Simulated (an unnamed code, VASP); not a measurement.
## Two plane-wave programs on SbS4

```
Sb S
1.0
    -2.15770    2.15770    6.35548
     2.15770   -2.15770    6.35548
     2.15770    2.15770   -6.35548
Sb S
1 4
Direct
  0.00000 0.00000 0.00000
  0.59418 0.14597 0.00000
  0.14597 0.59418 0.00000
  0.40582 0.40582 0.55179
  0.85403 0.85403 0.44821
```

Alike in both runs: functional r2SCAN; k mesh 6 × 6 × 6; occupations gaussian, width 0.1 eV; no spin polarisation.

The unnamed code relaxed the structure, and its values are those at the end. VASP's run is a single point on that final structure, the one shown.

```csv
,VASP,unnamed code
version,VASP 6.6.1,unnamed code
potentials or method,"VASP PAW PBE potentials, release 64 (Sb, S)","scalar-relativistic, plane waves, PAW"
plane-wave cutoff (eV),520,500
valence electrons in the cell,29,39
```

The unnamed code gave:

```
gap on the k mesh at the Fermi level (eV) : none
pressure (GPa)                            : 0.0
rms of the force components (eV/Å)        : 0.013
```

Problem. Estimate VASP's values.

Solution. gap on the k mesh at the Fermi level (eV): none; pressure (GPa): 0.0; rms of the force components (eV/Å): 0.014.

VASP's potentials were made for PBE, not for r2SCAN. A gap of «none» marks a metal or a gap that the smearing closes. VASP's potentials hold 29 valence electrons a cell and the unnamed code's 39, so a difference there can come from the potentials and not from the codes.

Spin-orbit coupling is off throughout.

How long it took:

|  | unnamed code | VASP |
| --- | --- | --- |
| wall time | 93 s | not given |
| run on | 2 threads | 1 core |
| processor | Intel Xeon 6975P-C (Granite Rapids) | Intel Xeon 6975P-C (Granite Rapids) |
| launch command | `dft run input.yaml --threads 2 --pin off --max-ram 5120MiB --backend cpu --events-out ev --progress --plain --runs-dir out` | `mpirun -np 1 vasp_std > vasp.out` |

Each time is that of a single run on a shared host, so it is rough. The unnamed code's time covers its whole relaxation, of 13 steps. The unnamed code was a development build. These times show the scale of the cost.
